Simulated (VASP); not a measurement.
Input of a VASP 6.6.1 run:

The input INCAR:

```
ALGO     = Normal         # electronic algorithm
DIPOL    = 0.5 0.5 0.500
EDIFF    = 1E-6           # SCF threshold, eV
ENCUT    = 410            # plane-wave cutoff, eV
GGA      = PE             # functional
GGA_COMPAT= False        
IDIPOL   = 3            
ISIF     = 2              # what is computed and relaxed
ISMEAR   = 0              # smearing method
IVDW     = 12             # dispersion correction
LASPH    = True           # aspherical terms in the spheres
LCHARG   = False          # write CHGCAR
LDIPOL   = True         
LREAL    = False          # projectors in reciprocal space
LWAVE    = False          # write WAVECAR
NBANDS   = 21             # bands
NELM     = 120            # most SCF steps
NELMDL   = -8           
PREC     = Accurate       # precision mode
SIGMA    = 0.05           # smearing width, eV
```

KPOINTS

```
k-points
0
Gamma
  12 12 1
```

POSCAR

```
GeCl2
1.0
    3.0324192000      0.0000000000      0.0000000000
   -1.5162096000      2.6261520600      0.0000000000
    0.0000000000      0.0000000000     19.5719796922
Ge Cl
1 2
Direct
    0.0000000000      0.0000000000      0.5000000000
    0.3333333300      0.6666666700      0.5657056601
    0.6666666700      0.3333333300      0.4342943399
```

Potentials or basis: VASP PAW PBE potentials, release 64 (Ge_d, Cl).

The run is started by

```sh
$ cat potpaw_PBE.64/Ge_d/POTCAR potpaw_PBE.64/Cl/POTCAR > POTCAR
$ mpirun -np 1 vasp_std > vasp.out
```

Question: Predict the dispersion energy per atom.

Answer: -0.260 eV.

Question: What does it give for the largest force?

Answer: 7.553 eV/Å.

Question: Predict the band gap on the k mesh.

Answer: 0.70 eV (least direct gap 1.08 eV).

Forces in eV/Å, atoms in the order of the input:
```
Ge   0.000  0.000  0.000
Cl   0.000  0.000  7.553
Cl   0.000  0.000 -7.553
```

The PBE+D3(BJ) single point behind this (3 atoms in its input) took 89 s on one MPI rank of Intel Xeon 8481C. The host was shared with other jobs, which can slow a run.
